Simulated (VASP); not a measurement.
# RbCl (Fm-3m) in VASP: a series of runs

RbCl is run at these levels: PBEsol; tasks: elastic constants.

Program: VASP 6.6.1. These are calculated values, not measurements. Logs are shortened: lines on timing, memory, paths and dates and some standing lists are left out, and cuts for length are marked.

### 1 The cell of the first run

It takes space group Fm-3m (No. 225, cubic). The conventional cell has a = 6.055 Å, b = 6.055 Å, c = 6.055 Å, α = 90.00°, β = 90.00°, γ = 90.00°. Within 4.0 Å of Rb (site symmetry m-3m) lie 6 Cl at 3.03 Å. Cl (site symmetry m-3m) has 6 Rb at 3.03 Å within 4.0 Å.

### 2 Elastic constants, PBEsol

INCAR reads:

```
ALGO = Normal
EDIFF = 1E-8
ENCUT = 500
GGA = PS
GGA_COMPAT = F
IBRION = 6
ISIF = 3
ISMEAR = 0
LASPH = T
LCHARG = F
LREAL = F
LWAVE = F
NBANDS = 15
NELM = 120
NFREE = 2
NSW = 1
POTIM = 0.015
PREC = Accurate
SIGMA = 0.01
```

KPOINTS reads:

```
k-points
0
Gamma
  6 6 6
```

POSCAR reads:

```
RbCl
1.0
    0.0000000000      3.0275370761      3.0275370761
    3.0275370761      0.0000000000      3.0275370761
    3.0275370761      3.0275370761      0.0000000000
Rb Cl
1 1
Direct
    0.0000000000      0.0000000000      0.0000000000
    0.5000000000      0.5000000000      0.5000000000
```

Potentials or basis: VASP PAW PBE potentials, release 64 (Rb_sv, Cl).

On the command line:

```console
cat potpaw_PBE.64/Rb_sv/POTCAR potpaw_PBE.64/Cl/POTCAR > POTCAR
mpirun -np 1 vasp_std > vasp.out
```

OUTCAR:

```text
EDIFF = 1E-8
   ENCUT = 500
   GGA = PS
   IBRION = 6
   ISIF = 3
   ISMEAR = 0
   LASPH = T
   LREAL = F
   NELM = 120
   NFREE = 2
   NSW = 1
   POTIM = 0.015
   PREC = Accurate

 ion  position               nearest neighbor table
   1  0.000  0.000  0.000-   2 3.03   2 3.03   2 3.03   2 3.03   2 3.03   2 3.03
   2  0.500  0.500  0.500-   1 3.03   1 3.03   1 3.03   1 3.03   1 3.03   1 3.03

  LATTYP: Found a face centered cubic cell.
 ALAT       =     6.0550741522

  Lattice vectors:

 A1 = (   0.0000000000,   3.0275370761,   3.0275370761)
 A2 = (   3.0275370761,   0.0000000000,   3.0275370761)
 A3 = (   3.0275370761,   3.0275370761,   0.0000000000)

Analysis of symmetry for initial positions (statically):
=====================================================================
 Subroutine PRICEL returns:
 Original cell was already a primitive cell.

 Routine SETGRP: Setting up the symmetry group for a
 face centered cubic supercell.

 Subroutine GETGRP returns: Found 48 space group operations
 (whereof 48 operations were pure point group operations)
 out of a pool of 48 trial point group operations.

The static configuration has the point symmetry O_h .

Analysis of symmetry for dynamics (positions and initial velocities):
=====================================================================
 Subroutine PRICEL returns:
 Original cell was already a primitive cell.

 Routine SETGRP: Setting up the symmetry group for a
 face centered cubic supercell.

 Subroutine GETGRP returns: Found 48 space group operations
 (whereof 48 operations were pure point group operations)
 out of a pool of 48 trial point group operations.

The dynamic configuration has the point symmetry O_h .

 Subroutine INISYM returns: Found 48 space group operations
 (whereof 48 operations are pure point group operations),
 and found     1 'primitive' translations

----------------------------------------------------------------------------------------

                                     Primitive cell

  volume of cell :      55.5007

  direct lattice vectors                    reciprocal lattice vectors
     0.000000000  3.027537076  3.027537076    -0.165150744  0.165150744  0.165150744
     3.027537076  0.000000000  3.027537076     0.165150744 -0.165150744  0.165150744
     3.027537076  3.027537076  0.000000000     0.165150744  0.165150744 -0.165150744

  length of vectors
     4.281583994  4.281583994  4.281583994     0.286049479  0.286049479  0.286049479

  position of ions in fractional coordinates (direct lattice)
     0.000000000  0.000000000  0.000000000
     0.500000000  0.500000000  0.500000000

  ion indices of the primitive-cell ions
   primitive index   ion index
                 1           1
                 2           2

----------------------------------------------------------------------------------------

 KPOINTS: k-points

Automatic generation of k-mesh.
 Grid dimensions read from file:
 generate k-points for:    6    6    6

 Generating k-lattice:

  Cartesian coordinates                     Fractional coordinates (reciprocal lattice)
    -0.027525124  0.027525124  0.027525124     0.166666667  0.000000000  0.000000000
     0.027525124 -0.027525124  0.027525124     0.000000000  0.166666667  0.000000000
     0.027525124  0.027525124 -0.027525124     0.000000000  0.000000000  0.166666667

  Length of vectors
[... 102 lines left out ...]
  -------------------------------------------------------------------------------------
  Total        2.4568013      2.4568013      2.4568013      0.0000000      0.0000000     -0.0000000
  in kB       70.9222016     70.9222016     70.9222016      0.0000000      0.0000000     -0.0000000
  external PRESSURE =      70.9222016 kB  Pullay stress =       0.0000000 kB
[... 89 lines left out ...]
  FREE ENERGIE OF THE ION-ELECTRON SYSTEM (eV)
  ---------------------------------------------------
  free  energy   TOTEN  =        -6.5943353304 eV

  energy  without entropy=       -6.5943353304  energy(sigma->0) =       -6.59433533

[... ionic steps 4 to 14 ...]

--------------------------------------- Ionic step       15  -------------------------------------------

 number of electron      15.9999998 magnetization

------------------------ aborting loop because EDIFF is reached ----------------------------------------
[... 67 lines left out ...]
--------------------------------------- Ionic step       17  -------------------------------------------

 number of electron      15.9999999 magnetization

 Free energy of the ion-electron system (eV)
  ---------------------------------------------------
  ext. energy  EPLUGINS =         0.00000000
  ---------------------------------------------------
  free energy    TOTEN  =        -6.63578290 eV

  energy without entropy =       -6.63578290  energy(sigma->0) =       -6.63578290

 E-fermi :  -0.7482     XC(G=0):  -8.6402

 val. band max:       -0.8083129510   @ k =   0.0000   0.0000   0.0000
 cond. band min:       4.8735371237   @ k =   0.0000   0.0000   0.0000
 fundamental gap:      5.6818500747
 Fermi energy:        -0.7481928997

 k-point     1 :       0.0000    0.0000    0.0000
  band No.  band energies     occupation
      1     -24.2127      2.00000
      2     -13.0661      2.00000
      3      -8.2606      2.00000
      4      -8.2605      2.00000
      5      -8.2605      2.00000
      6      -0.8085      2.00000
      7      -0.8085      2.00000
      8      -0.8083      2.00000
      9       4.8735      0.00000
     10       7.0787      0.00000
     11       7.0789      0.00000
     12       7.0789      0.00000
     13       8.2659      0.00000
     14       8.2665      0.00000
[... 401 lines left out ...]
      2     -13.1496      2.00000
      3      -8.7319      2.00000
      4      -8.3724      2.00000
      5      -8.2946      2.00000
      6      -1.6314      2.00000
      7      -1.2801      2.00000
      8      -1.0026      2.00000
      9       6.6484      0.00000
     10       7.9304      0.00000
     11       9.5209      0.00000
     12      10.1455      0.00000
     13      10.3778      0.00000
     14      11.6168      0.00000
     15      13.4682      0.00000

 [... further k-points ...]

------------------------ aborting loop because EDIFF is reached ----------------------------------------

  FORCE on cell =-STRESS in cart. coord.  units (eV):
  Direction    XX          YY          ZZ          XY          YZ          ZX
  --------------------------------------------------------------------------------------
  -------------------------------------------------------------------------------------
  Total        2.4611018      2.4562365      2.4562365      0.0000000      0.0000000      0.0000000
  in kB       71.0463464     70.9058970     70.9058970      0.0000000      0.0000000      0.0000000
  external PRESSURE =      70.9527135 kB  Pullay stress =       0.0000000 kB
[... 17 lines left out ...]
  FREE ENERGIE OF THE ION-ELECTRON SYSTEM (eV)
  ---------------------------------------------------
  free  energy   TOTEN  =        -6.6357828977 eV

  energy  without entropy=       -6.6357828977  energy(sigma->0) =       -6.63578290

 INTERNAL STRAIN TENSORS FROM STRAINED CELLS
 ============================================

 INTERNAL STRAIN TENSOR FOR ION    1 for displacements in x,y,z  (eV/Angst):
          X           Y           Z          XY          YZ          ZX
  --------------------------------------------------------------------------------
  x     0.00000     0.00000    -0.00000     0.00000     0.00000     0.00000
  y    -0.00000     0.00000    -0.00000     0.00000    -0.00000    -0.00000
  z     0.00000    -0.00000     0.00000    -0.00000     0.00000     0.00000

 INTERNAL STRAIN TENSORS FROM DISPLACED ATOMS
 ============================================

 INTERNAL STRAIN TENSOR FOR ION    1 for displacements in x,y,z  (eV/Angst):
          X           Y           Z          XY          YZ          ZX
  --------------------------------------------------------------------------------
  x     0.00000     0.00000     0.00000     0.00000     0.00000     0.00000
  y     0.00000     0.00000     0.00000     0.00000     0.00000     0.00000
  z     0.00000     0.00000     0.00000     0.00000     0.00000     0.00000

 INTERNAL STRAIN TENSOR FOR ION    2 for displacements in x,y,z  (eV/Angst):
          X           Y           Z          XY          YZ          ZX
  --------------------------------------------------------------------------------
  x     0.00000     0.00000     0.00000     0.00000     0.00000     0.00000
  y     0.00000     0.00000     0.00000     0.00000     0.00000     0.00000
  z     0.00000     0.00000     0.00000     0.00000     0.00000     0.00000

 Eigenvectors and eigenvalues of the dynamical matrix
 ----------------------------------------------------

   1 f  =    5.604596 THz    35.214713 2PiTHz  186.949188 cm-1    23.178735 meV
             X         Y         Z           dx          dy          dz
      0.000000  0.000000  0.000000     0.000000   -0.541520   -0.000000
      3.027537  3.027537  3.027537    -0.000000    0.840688    0.000000
[... 21 lines left out ...]
   6 f/i=    0.000322 THz     0.002026 2PiTHz    0.010756 cm-1     0.001334 meV
             X         Y         Z           dx          dy          dz
      0.000000  0.000000  0.000000     0.000000    0.000000    0.840688
      3.027537  3.027537  3.027537     0.000000    0.000000    0.541520

--------------------------------------------------------------------------------------------------------

 ELASTIC MODULI CONTR FROM IONIC RELAXATION (kBar)
 Direction    XX          YY          ZZ          XY          YZ          ZX
 --------------------------------------------------------------------------------
 XX           0.0000      0.0000      0.0000      0.0000      0.0000      0.0000
 YY           0.0000      0.0000      0.0000      0.0000      0.0000      0.0000
 ZZ           0.0000      0.0000      0.0000      0.0000      0.0000      0.0000
 XY           0.0000      0.0000      0.0000      0.0000      0.0000      0.0000
 YZ           0.0000      0.0000      0.0000      0.0000      0.0000      0.0000
 ZX           0.0000      0.0000      0.0000      0.0000      0.0000      0.0000
 --------------------------------------------------------------------------------

 TOTAL ELASTIC MODULI (kBar)
 Direction    XX          YY          ZZ          XY          YZ          ZX
 --------------------------------------------------------------------------------
 XX        1132.9404     61.0860     61.0860      0.0000     -0.0000     -0.0000
 YY          61.0860   1132.9404     61.0860     -0.0000      0.0000      0.0000
 ZZ          61.0860     61.0860   1132.9404     -0.0000      0.0000      0.0000
 XY           0.0000     -0.0000     -0.0000     -1.5011      0.0000     -0.0000
 YZ          -0.0000      0.0000      0.0000      0.0000     -1.5011     -0.0000
 ZX          -0.0000      0.0000      0.0000     -0.0000     -0.0000     -1.5011
 --------------------------------------------------------------------------------
```

It took 7.2 min on 1 thread of Intel Xeon 8259CL, shared host; peak memory 0.24 GiB.

Results:

```yaml
Elastic_constants_C11_C12_C44: 120, 13, 0 GPa
Voigt_bulk_modulus: 49 GPa
Highest_phonon_frequency_at_Γ_LO-TO_splitting_left_out: 187 cm⁻¹
```

Phonon frequencies in cm⁻¹ (negative: imaginary):
```csv
q point,frequencies
"(0.000, 0.000, 0.000)",0 0 0 187 187 187
```

Elastic tensor in Voigt notation (GPa, in the Cartesian axes of the cell as first typed):
```
120  13  13   0   0   0
 13 120  13   0   0   0
 13  13 120   0   0   0
  0   0   0   0   0   0
  0   0   0   0   0   0
  0   0   0   0   0   0
```

Clamped-ion elastic tensor (GPa):
```
120  13  13   0   0   0
 13 120  13   0   0   0
 13  13 120   0   0   0
  0   0   0   0   0   0
  0   0   0   0   0   0
  0   0   0   0   0   0
```

Note on the elastic constants: the cell is under a pressure of 7.1 GPa, the mean of the first three numbers on the first "in kB" line of OUTCAR. VASP's IBRION = 6 tables leave the pressure out of the nine constants of the upper-left block (C11, C12, …, C33). This is a convention, and it matters only for a stressed cell: the moduli and the test of stability need the slopes of stress against strain, which include it. So 7.1 GPa was added to those nine, and the others, such as C44, are unchanged. That makes C11 120 GPa in place of 113, and the Voigt bulk modulus 49 GPa in place of 42. The table in the OUTCAR excerpt is as VASP printed it.

Caveat: the cell is under stress, which shifts elastic constants; the elastic tensor has a negative eigenvalue, so either the cell is unstable as it stands or the mesh is too thin; the PAW data sets were made with another functional, which shifts forces and pressure a little.

### 3 Elastic constants, PBEsol

This run uses another cell than the first one, of 29.85 Å³/atom.

INCAR reads:

```
SYSTEM = RbCl
  PREC = Accurate
  ENCUT = 500
  EDIFF = 1E-8
  ISMEAR = 0
  SIGMA = 0.01
  LREAL = .False.
  LASPH = .True.
  NELM = 120
  ALGO = Normal
  ISIF = 3
  LWAVE = .False.
  LCHARG = .True.
  GGA = PS
  IBRION = 6
  NFREE = 2
  POTIM = 0.015
  NSW = 1
  GGA_COMPAT = .False.
```

KPOINTS reads:

```
regular mesh
0
Gamma
  6 6 6
  0 0 0
```

POSCAR reads:

```
RbCl
1.0
    0.0000000000      3.1021975370      3.1021975370
    3.1021975370      0.0000000000      3.1021975370
    3.1021975370      3.1021975370      0.0000000000
Rb Cl
1 1
Direct
    0.0000000000      0.0000000000      0.0000000000
    0.5000000000      0.5000000000      0.5000000000
```

Potentials or basis: VASP PAW PBE potentials, release 64 (Rb_sv, Cl).

On the command line:

```console
cat potpaw_PBE.64/Rb_sv/POTCAR potpaw_PBE.64/Cl/POTCAR > POTCAR
mpirun -np 1 vasp_std > vasp.out
```

OUTCAR:

```text
SYSTEM = RbCl
   PREC = Accurate
   ENCUT = 500
   EDIFF = 1E-8
   ISMEAR = 0
   LREAL = .False.
   LASPH = .True.
   NELM = 120
   ISIF = 3
   GGA = PS
   IBRION = 6
   NFREE = 2
   POTIM = 0.015
   NSW = 1

 ion  position               nearest neighbor table
   1  0.000  0.000  0.000-   2 3.10   2 3.10   2 3.10   2 3.10   2 3.10   2 3.10
[... 802 lines left out ...]
      0.000000  0.000000  0.000000     0.000000    0.000000   -0.541123
      3.102198  3.102198  3.102198     0.000000    0.000000    0.840943
[... 21 lines left out ...]
   6 f/i=    0.002024 THz     0.012717 2PiTHz    0.067515 cm-1     0.008371 meV
             X         Y         Z           dx          dy          dz
      0.000000  0.000000  0.000000     0.325187    0.775525   -0.000000
      3.102198  3.102198  3.102198     0.209249    0.499028    0.000000

--------------------------------------------------------------------------------------------------------

 ELASTIC MODULI CONTR FROM IONIC RELAXATION (kBar)
 Direction    XX          YY          ZZ          XY          YZ          ZX
 --------------------------------------------------------------------------------
 XX           0.0000      0.0000      0.0000      0.0000      0.0000      0.0000
 YY           0.0000      0.0000      0.0000      0.0000      0.0000      0.0000
 ZZ           0.0000      0.0000      0.0000      0.0000      0.0000      0.0000
 XY           0.0000      0.0000      0.0000      0.0000      0.0000      0.0000
 YZ           0.0000      0.0000      0.0000      0.0000      0.0000      0.0000
 ZX           0.0000      0.0000      0.0000      0.0000      0.0000      0.0000
 --------------------------------------------------------------------------------

 TOTAL ELASTIC MODULI (kBar)
 Direction    XX          YY          ZZ          XY          YZ          ZX
 --------------------------------------------------------------------------------
 XX         834.4128     59.6603     59.6603     -0.0000      0.0000      0.0000
 YY          59.6603    834.4128     59.6603     -0.0000      0.0000      0.0000
 ZZ          59.6603     59.6603    834.4128      0.0000     -0.0000     -0.0000
 XY          -0.0000     -0.0000      0.0000     23.2991      0.0000      0.0000
 YZ           0.0000      0.0000     -0.0000      0.0000     23.2991      0.0000
 ZX           0.0000      0.0000     -0.0000      0.0000      0.0000     23.2991
 --------------------------------------------------------------------------------
```

stdout:

```text
POSCAR found type information on POSCAR RbCl
 POSCAR found :  2 types and       2 ions
 scaLAPACK will be used
 -----------------------------------------------------------------------------
|                                                                             |
|                                                                             |
|     You enforced a specific xc type in the INCAR file but a different       |
|     I HOPE YOU KNOW WHAT YOU ARE DOING!                                     |
|                                                                             |
[... 33 lines left out ...]
 Finite differences progress:
 bond charge predicted
 Finite differences progress:
 bond charge predicted
 Finite differences progress:
 bond charge predicted
 Finite differences progress:
 bond charge predicted
 Finite differences progress:
 bond charge predicted
 Finite differences progress:
```

It took 5.7 min on 1 thread of Intel Xeon 8259CL, shared host; peak memory 0.24 GiB.

What came out:

```yaml
Elastic_constants_C11_C12_C44: 87, 10, 2 GPa
Voigt_bulk_modulus: 36 GPa
Highest_phonon_frequency_at_Γ_LO-TO_splitting_left_out: 163 cm⁻¹
```

Phonon frequencies in cm⁻¹ (negative: imaginary):
| q point | frequencies |
| --- | --- |
| (0.000, 0.000, 0.000) | 0 0 0 163 163 163 |

Elastic tensor in Voigt notation (GPa, in the Cartesian axes of the cell as first typed):
```
87 10 10  0  0  0
10 87 10  0  0  0
10 10 87  0  0  0
 0  0  0  2  0  0
 0  0  0  0  2  0
 0  0  0  0  0  2
```

Clamped-ion elastic tensor (GPa):
```
87 10 10  0  0  0
10 87 10  0  0  0
10 10 87  0  0  0
 0  0  0  2  0  0
 0  0  0  0  2  0
 0  0  0  0  0  2
```

Note on the elastic constants: here the cell is under a pressure of 4.0 GPa, so 4.0 GPa was added to the nine constants of the upper-left block (C11, C12, …, C33). That makes C11 87 GPa in place of 83, and the Voigt bulk modulus 36 GPa in place of 32. The table in the OUTCAR excerpt is as VASP printed it.

Caveat: the cell is under stress, which shifts elastic constants; the PAW data sets were made with another functional, which shifts forces and pressure a little.

(Continued in part 2 of 2.)
